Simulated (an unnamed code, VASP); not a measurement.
**Two plane-wave programs on La2In8Rh**

```
La In Rh
1.0
     4.67686    0.00000    0.00000
     0.00000    4.67686    0.00000
     0.00000    0.00000   12.28023
La In Rh
2 8 1
Direct
  0.00000 0.00000 0.30595
  0.00000 0.00000 0.69405
  0.50000 0.00000 0.50000
  0.00000 0.50000 0.50000
  0.50000 0.00000 0.11905
  0.00000 0.50000 0.11905
  0.50000 0.00000 0.88095
  0.00000 0.50000 0.88095
  0.50000 0.50000 0.30708
  0.50000 0.50000 0.69292
  0.00000 0.00000 0.00000
```

Alike in both runs: functional PBEsol; k mesh 7 × 7 × 3; occupations fermi-dirac, width 0.1 eV; no spin polarisation.

The unnamed code relaxed the structure, and its values are those at the end. VASP's run is a single point on that final structure, the one shown.

```csv
,VASP,unnamed code
version,VASP 6.6.1,unnamed code
potentials or method,"VASP PAW PBE potentials, release 64 (La, In_d, Rh_pv)",PAW plane waves
plane-wave cutoff (eV),500,420
valence electrons in the cell,141,143
```

```csv
,VASP,unnamed code,unnamed code less VASP
gap on the k mesh at the Fermi level (eV),none,none,-
pressure (GPa),0.0,0.0,+0.02
```

VASP's potentials were made for PBE, not for PBEsol, and the unnamed code warns of the same on its side. A gap of «none» marks a metal or a gap that the smearing closes. The functional is the same, so the differences come from potentials, cutoffs and numerics. VASP's potentials hold 141 valence electrons a cell and the unnamed code's 143, so a difference there can come from the potentials and not from the codes.

Neither program's run includes spin-orbit coupling.

Cost of the runs:

- unnamed code: 31 s of wall time on 4 threads of an Intel Xeon Platinum 8488C (Sapphire Rapids), started by `dft run input.yaml --threads 4 --pin off --max-ram 10240MiB --backend cpu --events-out ev --progress --plain --runs-dir out`.

Each time is that of a single run on a host shared with other jobs, which can slow it. The unnamed code's time covers its whole relaxation, of 5 steps. The unnamed code was a development build. These times show the scale of the cost.
